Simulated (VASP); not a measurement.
# CdS (F-43m) in VASP: vibrations by perturbation theory with PBEsol

Aim: the vibrations by perturbation theory of CdS with PBEsol.

Everything below comes from runs of VASP 6.6.1. Logs are shortened: lines on timing, memory, paths and dates and some standing lists are left out, and cuts for length are marked.

### Step 1. The cell of the first run

Symmetry: F-43m, No. 216, cubic system. The conventional cell has a = 5.825 Å, b = 5.825 Å, c = 5.825 Å, α = 90.00°, β = 90.00°, γ = 90.00°. Cd (site symmetry -43m) has 4 S at 2.52 Å within 3.3 Å. S (site symmetry -43m) has 4 Cd at 2.52 Å within 3.3 Å.

### Step 2. Vibrations by perturbation theory, PBEsol

INCAR reads:

```
PREC = Accurate ; ENCUT = 630
EDIFF = 1E-8 ; ISMEAR = 0
SIGMA = 0.01 ; LREAL = False
LASPH = True ; NELM = 120
ALGO = Normal ; ISIF = 2
LWAVE = False ; LCHARG = True
GGA = PS ; IBRION = 8
NSW = 1 ; LEPSILON = True
GGA_COMPAT = False
```

KPOINTS reads:

```
Automatic mesh
0
Gamma
  8 8 8
```

POSCAR reads:

```
CdS
1.0
    0.0000000000      2.9122812306      2.9122812306
    2.9122812306      0.0000000000      2.9122812306
    2.9122812306      2.9122812306      0.0000000000
Cd S
1 1
Direct
    0.0000000000      0.0000000000      0.0000000000
    0.2500000000      0.2500000000      0.2500000000
```

Potentials or basis: VASP PAW PBE potentials, release 64 (Cd_sv_GW, S).

Command:

```sh
$ cat potpaw_PBE.64/Cd_sv_GW/POTCAR potpaw_PBE.64/S/POTCAR > POTCAR
$ mpirun -np 1 vasp_std > vasp.out
```

OUTCAR:

```text
PREC = Accurate
   ENCUT = 630
   EDIFF = 1E-8
   ISMEAR = 0
   LREAL = False
   LASPH = True
   NELM = 120
   ISIF = 2
   GGA = PS
   IBRION = 8
   NSW = 1
   LEPSILON = True

 ion  position               nearest neighbor table
   1  0.000  0.000  0.000-   2 2.52   2 2.52   2 2.52   2 2.52
   2  0.250  0.250  0.250-   1 2.52   1 2.52   1 2.52   1 2.52

  LATTYP: Found a face centered cubic cell.
 ALAT       =     5.8245624612

  Lattice vectors:

 A1 = (   0.0000000000,   2.9122812306,   2.9122812306)
 A2 = (   2.9122812306,   0.0000000000,   2.9122812306)
 A3 = (   2.9122812306,   2.9122812306,   0.0000000000)

Analysis of symmetry for initial positions (statically):
=====================================================================
 Subroutine PRICEL returns:
 Original cell was already a primitive cell.

 Routine SETGRP: Setting up the symmetry group for a
 face centered cubic supercell.

 Subroutine GETGRP returns: Found 24 space group operations
 (whereof 24 operations were pure point group operations)
 out of a pool of 48 trial point group operations.

The static configuration has the point symmetry T_d .

Analysis of symmetry for dynamics (positions and initial velocities):
=====================================================================
 Subroutine PRICEL returns:
 Original cell was already a primitive cell.

 Routine SETGRP: Setting up the symmetry group for a
 face centered cubic supercell.

 Subroutine GETGRP returns: Found 24 space group operations
 (whereof 24 operations were pure point group operations)
 out of a pool of 48 trial point group operations.

The dynamic configuration has the point symmetry T_d .

 Subroutine INISYM returns: Found 24 space group operations
 (whereof 24 operations are pure point group operations),
 and found     1 'primitive' translations

----------------------------------------------------------------------------------------

                                     Primitive cell

  volume of cell :      49.4003

  direct lattice vectors                    reciprocal lattice vectors
     0.000000000  2.912281231  2.912281231    -0.171686716  0.171686716  0.171686716
     2.912281231  0.000000000  2.912281231     0.171686716 -0.171686716  0.171686716
     2.912281231  2.912281231  0.000000000     0.171686716  0.171686716 -0.171686716

  length of vectors
     4.118587614  4.118587614  4.118587614     0.297370115  0.297370115  0.297370115

  position of ions in fractional coordinates (direct lattice)
     0.000000000  0.000000000  0.000000000
     0.250000000  0.250000000  0.250000000

  ion indices of the primitive-cell ions
   primitive index   ion index
                 1           1
                 2           2

----------------------------------------------------------------------------------------

 KPOINTS: Automatic mesh

Automatic generation of k-mesh.
 Grid dimensions read from file:
 generate k-points for:    8    8    8

 Generating k-lattice:

  Cartesian coordinates                     Fractional coordinates (reciprocal lattice)
    -0.021460839  0.021460839  0.021460839     0.125000000  0.000000000  0.000000000
[... 630 lines left out ...]
  ---------------------------------------------------
  free energy    TOTEN  =        -0.87899679 eV

  energy without entropy =       -0.87899679

------------------------ aborting loop because EDIFF is reached ----------------------------------------

--------------------------------------- Ionic step        2  -------------------------------------------

------------------------ aborting loop because EDIFF is reached ----------------------------------------

--------------------------------------- Ionic step        3  -------------------------------------------

------------------------ aborting loop because EDIFF is reached ----------------------------------------

 PIEZOELECTRIC TENSOR FIELD DIRECTION 3  (e Angst)
 -----------------------------------------------------------------------------
    -0.00015 -1.80312  0.00000           ( -0.00000  0.07718  0.00000)
    -1.80312 -0.00015  0.00000           (  0.07718 -0.00000  0.00000)
     0.00000  0.00000 -0.00183           (  0.00000  0.00000 -0.00001)

 PIEZOELECTRIC TENSOR FIELD DIRECTION 3  (C/m^2)
 -----------------------------------------------------------------------------
    -0.00005 -0.58480  0.00000
    -0.58480 -0.00005  0.00000
     0.00000  0.00000 -0.00059

--------------------------------------- Ionic step        4  -------------------------------------------

------------------------ aborting loop because EDIFF is reached ----------------------------------------

[... ionic steps 5 to 6 ...]

--------------------------------------- Ionic step        7  -------------------------------------------

 Free energy of the ion-electron system (eV)
  ---------------------------------------------------
  ---------------------------------------------------
  free energy    TOTEN  =        -0.10708575 eV

  energy without entropy =       -0.10708575

------------------------ aborting loop because EDIFF is reached ----------------------------------------

 INTERNAL STRAIN TENSOR  FOR ION    2  DIRECTION 1   (eV/Angst):
 -----------------------------------------------------------------------------
     0.01783  0.00000  0.00000
     0.00000 -0.00449 -6.29636
     0.00000 -6.29636 -0.00449

 MACROSCOPIC STATIC DIELECTRIC TENSOR (including local field effects in DFT)
 ------------------------------------------------------
           7.038591    -0.000000    -0.000000
           0.000000     7.038591    -0.000000
           0.000000     0.000000     7.038591
 ------------------------------------------------------

 PIEZOELECTRIC TENSOR (including local field effects)  for field in x, y, z        (e  Angst)
          XX          YY          ZZ          XY          YZ          ZX
  --------------------------------------------------------------------------------
  x     0.00000    -0.00000    -0.00000     0.00000    -1.81672    -0.00000
  y     0.00000     0.00000    -0.00000    -0.00000    -0.00000    -1.81672
  z    -0.00000     0.00000     0.00000    -1.81672    -0.00000     0.00000

 PIEZOELECTRIC TENSOR (including local field effects)  for field in x, y, z        (C/m^2)
          XX          YY          ZZ          XY          YZ          ZX
  --------------------------------------------------------------------------------
  x     0.00000    -0.00000    -0.00000     0.00000    -0.58921    -0.00000
  y     0.00000     0.00000    -0.00000    -0.00000    -0.00000    -0.58921
  z    -0.00000     0.00000     0.00000    -0.58921    -0.00000     0.00000

 BORN EFFECTIVE CHARGES (including local field effects) (in |e|, cummulative output)
 ---------------------------------------------------------------------------------
 ion    1
    1     2.20736     0.00000     0.00000
    2    -0.00000     2.20736     0.00000
    3    -0.00000    -0.00000     2.20736
 ion    2
    1    -2.20736     0.00000    -0.00000
    2     0.00000    -2.20736    -0.00000
    3     0.00000     0.00000    -2.20736

 INTERNAL STRAIN TENSOR FOR ION    2 for displacements in x,y,z  (eV/Angst):
          X           Y           Z          XY          YZ          ZX
  --------------------------------------------------------------------------------
  x     0.00000    -0.00000    -0.00000     0.00000    -6.29636     0.00000
  y    -0.00000     0.00000    -0.00000     0.00000     0.00000    -6.29636
  z    -0.00000    -0.00000     0.00000    -6.29636     0.00000     0.00000

 SECOND DERIVATIVES (NOT SYMMETRIZED)
 ------------------------------------
               1X          1Y          1Z          2X          2Y          2Z
  1X    -4.981119    0.000000    0.000000    4.981119    0.000000    0.000000
  1Y     0.000000   -4.981119    0.000000    0.000000    4.981119    0.000000
  1Z     0.000000    0.000000   -4.981119    0.000000    0.000000    4.981119
  2X     4.942839    0.000000    0.000000   -4.942839    0.000000    0.000000
  2Y     0.000000    4.942839    0.000000    0.000000   -4.942839    0.000000
  2Z     0.000000    0.000000    4.942839    0.000000    0.000000   -4.942839

 Eigenvectors and eigenvalues of the dynamical matrix
 ----------------------------------------------------

   1 f  =    6.964421 THz    43.758746 2PiTHz  232.308071 cm-1    28.802517 meV
             X         Y         Z           dx          dy          dz
      0.000000  0.000000  0.000000    -0.472527    0.000000    0.000000
      1.456141  1.456141  1.456141     0.881316    0.000000    0.000000
[... 21 lines left out ...]
   6 f/i=    0.011188 THz     0.070294 2PiTHz    0.373178 cm-1     0.046268 meV
             X         Y         Z           dx          dy          dz
      0.000000  0.000000  0.000000    -0.881316    0.000000    0.000000
      1.456141  1.456141  1.456141    -0.472527    0.000000    0.000000

--------------------------------------------------------------------------------------------------------

 MACROSCOPIC STATIC DIELECTRIC TENSOR IONIC CONTRIBUTION
 ------------------------------------------------------
           3.596873    -0.000000    -0.000000
          -0.000000     3.596873    -0.000000
          -0.000000    -0.000000     3.596873
 ------------------------------------------------------

 ELASTIC MODULI CONTR FROM IONIC RELAXATION (kBar)
 Direction    XX          YY          ZZ          XY          YZ          ZX
 --------------------------------------------------------------------------------
 XX          -0.0000     -0.0000     -0.0000      0.0000      0.0000      0.0000
 YY          -0.0000     -0.0000     -0.0000      0.0000      0.0000      0.0000
 ZZ          -0.0000     -0.0000     -0.0000      0.0000      0.0000      0.0000
 XY           0.0000      0.0000      0.0000   -274.2414      0.0000      0.0000
 YZ           0.0000      0.0000      0.0000      0.0000   -274.2414      0.0000
 ZX           0.0000      0.0000      0.0000      0.0000      0.0000   -274.2414
 --------------------------------------------------------------------------------

 PIEZOELECTRIC TENSOR IONIC CONTR  for field in x, y, z        (C/m^2)
          XX          YY          ZZ          XY          YZ          ZX
  --------------------------------------------------------------------------------
  x    -0.00000    -0.00000    -0.00000     0.00000     0.93455     0.00000
  y    -0.00000    -0.00000    -0.00000     0.00000    -0.00000     0.93455
  z    -0.00000    -0.00000    -0.00000     0.93455    -0.00000    -0.00000
```

It took 30 min on 1 thread of Intel Xeon Platinum 8259CL at 2.50GHz (Skylake/Cascade Lake), shared host; peak memory 0.48 GiB.

What came out:

| Item | Value |
| --- | --- |
| Electronic dielectric tensor (diagonal) | 7.04 |
| Born charges (mean of the diagonal) | Cd +2.21; S -2.21 e |
| Highest phonon frequency at Γ, LO-TO splitting left out | 232 cm⁻¹ |

Phonon frequencies in cm⁻¹ (negative: imaginary):
| q point | frequencies |
| --- | --- |
| (0.000, 0.000, 0.000) | 0 0 0 232 232 232 |

Electronic dielectric tensor:
```
7.04 0.00 0.00
0.00 7.04 0.00
0.00 0.00 7.04
```

Born effective charge tensors (e):
atom 1, Cd
```
2.21 0.00 0.00
0.00 2.21 0.00
0.00 0.00 2.21
```
atom 2, S
```
-2.21  0.00  0.00
 0.00 -2.21  0.00
 0.00  0.00 -2.21
```
